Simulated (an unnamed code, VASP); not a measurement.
# One calculation of SnTe, two programs

Contents of INCAR:

```
SYSTEM = SnTe
PREC = Accurate
ENCUT = 520
EDIFF = 1E-6
ISMEAR = -5
SIGMA = 0.05
LREAL = .FALSE.
LASPH = .TRUE.
NELM = 150
ALGO = Normal
ISIF = 2
LWAVE = .FALSE.
LCHARG = .FALSE.
LNONCOLLINEAR = .TRUE.
MAGMOM = 0 0 0 0 0 0
LORBIT = 11
LSORBIT = .TRUE.
GGA_COMPAT = .FALSE.
LORBMOM = .TRUE.
GGA = PE
IVDW = 12
NBANDS = 32
```

Contents of KPOINTS:

```
regular mesh
0
G
  5 5 5
  0 0 0
```

The input POSCAR:

```
SnTe
1.0
    0.0000000000      3.6111460000      3.6111460000
    3.6111460000      0.0000000000      3.6111460000
    3.6111460000      3.6111460000      0.0000000000
Te Sn
1 1
Direct
    0.2488810000      0.2490910000      0.2530040000
   -0.0010650000      0.0075970000     -0.0042960000
```

File input.yaml:

```yaml
crystal:
  lattice:
    - [0.0, 3.611146, 3.611146]
    - [3.611146, 0.0, 3.611146]
    - [3.611146, 3.611146, 0.0]
  atoms:
    - { symbol: Te, position: [0.248881, 0.249091, 0.253004] }
    - { symbol: Sn, position: [-0.001065, 0.007597, -0.004296] }
kpoints:
  mp_grid: { grid: [5, 5, 5] }
scf:
  occupations: { method: tetrahedron }
hamiltonian:
  xc: pbe
  dispersion: d3bj
  pseudopotentials: { kind: all_electron, lapw: { basis_error: 0.001 } }
magnetization:
  noncollinear: true
  spin_orbit: true
output:
  forces: true
  stress: true
  eigenvalues: true
```

Alike in both runs: task single point; functional PBE; dispersion D3(BJ); k mesh 5 × 5 × 5; occupations tetrahedron; non-collinear spin, spin-orbit coupling.

|  | VASP | unnamed code |
| --- | --- | --- |
| version | VASP 6.6.1 | unnamed code |
| potentials or method | VASP PAW PBE potentials, release 64 (Te, Sn_d), cutoff 520 eV | all-electron LAPW, relativistic spinors |

```csv
,VASP,unnamed code,unnamed code less VASP
pressure (GPa),-1.0,-1.0,+0.01
"traceless stress, the component that is largest in VASP (GPa)",0.18,0.18,-0.004
rms of the force components (eV/Å),0.055,0.055,-0.0005
```

Atom by atom the forces differ by 0.001 eV/Å (rms over components). The unnamed code ran all-electron here, and VASP with PAW potentials.

Run times:

- unnamed code: 156 s of wall time on 1 thread of an Arm Neoverse V2, started by `dft run input.yaml --threads 1 --pin off --max-ram 3072MiB --backend cpu --events-out ev --progress --plain --runs-dir out`.

Each time is that of a single run on a host shared with other jobs, which can slow it. A time includes anything else that the run computed. The unnamed code was a development build. These times show the scale of the cost.
